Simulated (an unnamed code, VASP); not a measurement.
**Two plane-wave programs on Cu19Pd**

```
Cu Pd
1.0
     4.97511    0.00000    0.00000
    -2.48756    4.30857    0.00000
     0.00000    0.00000   20.12436
Cu Pd
19 1
Direct
  0.00000 0.00000 0.30039
  0.99975 0.49988 0.30048
  0.50012 0.00025 0.30048
  0.50012 0.49988 0.30048
  0.33340 0.16670 0.39973
  0.33333 0.66667 0.39985
  0.83330 0.16670 0.39973
  0.83330 0.66660 0.39973
  0.66667 0.33333 0.49950
  0.66714 0.83357 0.49936
  0.16643 0.33286 0.49936
  0.16643 0.83357 0.49936
  0.99879 0.49940 0.59929
  0.00000 0.00000 0.60006
  0.50060 0.49940 0.59929
  0.50060 0.00121 0.59929
  0.33358 0.16679 0.70016
  0.83321 0.66642 0.70016
  0.83321 0.16679 0.70016
  0.33333 0.66667 0.70312
```

Alike in both runs: functional LDA; k mesh 6 × 6 × 1; occupations methfessel-paxton of order 1, width 0.1 eV; no spin polarisation.

The unnamed code relaxed the structure, and its values are those at the end. VASP's run is a single point on that final structure, the one shown.

|  | VASP | unnamed code |
| --- | --- | --- |
| version | VASP 6.6.1 | unnamed code |
| potentials or method | VASP PAW LDA potentials, release 64 (Cu, Pd) | scalar-relativistic, plane waves, PAW |
| plane-wave cutoff (eV) | 520 | 420 |
| valence electrons in the cell | 219 | 379 |

```csv
,VASP,unnamed code,unnamed code less VASP
gap on the k mesh at the Fermi level (eV),none,none,-
rms of the force components (eV/Å),0.014,0.005,-0.0094
```

The unnamed code warns that its potentials were made for another functional, while VASP's fit it. LDA's correlation is that of Perdew and Zunger in VASP and of Perdew and Wang (1992) in the unnamed code. A gap of «none» marks a metal or a gap that the smearing closes. VASP's potentials hold 219 valence electrons a cell and the unnamed code's 379, so a difference there can come from the potentials and not from the codes. The unnamed code's warnings: structure snapped to symmetry, vacuum density over bound.

Cost of the runs:

|  | unnamed code | VASP |
| --- | --- | --- |
| wall time | 31 s | not given |
| run on | 4 threads | 1 core |
| processor | AMD EPYC 9R45 (Zen 5) | virtual AMD Turin |
| launch command | `dft run input.yaml --threads 4 --pin off --max-ram 10240MiB --backend cpu --events-out ev --progress --plain --runs-dir out` | `mpirun -np 1 vasp_std > vasp.out` |

Each time is that of a single run on a host shared with other jobs, which can slow it. The unnamed code's time covers its whole relaxation, of 3 steps. The unnamed code was a development build.
